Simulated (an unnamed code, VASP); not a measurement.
# YN in VASP and in the unnamed code

```
CELL_PARAMETERS angstrom
0.00000 2.44805 2.44805
2.44805 0.00000 2.44805
2.44805 2.44805 0.00000
ATOMIC_POSITIONS crystal
Y 0.00000 0.00000 0.00000
N 0.50000 0.50000 0.50000
```

Alike in both runs: task single point; functional PBE; k mesh 8 × 8 × 8; no spin polarisation.

|  | VASP | unnamed code |
| --- | --- | --- |
| version | VASP 6.6.1 | unnamed code |
| potentials or method | VASP PAW PBE potentials, release 64 (Y_sv, N) | plane waves, PAW |
| plane-wave cutoff (eV) | 600 | 420 |
| occupations | gaussian, width 0.01 eV | fixed |
| valence electrons in the cell | 16 | 16 |

|  | VASP | unnamed code | unnamed code less VASP |
| --- | --- | --- | --- |
| gap on the k mesh at the Fermi level (eV) | 0.19 | 0.20 | +0.003 |

Run times:

- unnamed code: 2.3 s of wall time on 4 threads of an Arm Neoverse V2, started by `dft run input.yaml --threads 4 --pin off --max-ram 3686MiB --backend cpu --events-out ev --progress --plain --runs-dir out`.

Each time is that of a single run on a shared host, so it is rough. A run may also have computed things that aren't shown. The unnamed code was a development build. These times show the scale of the cost.
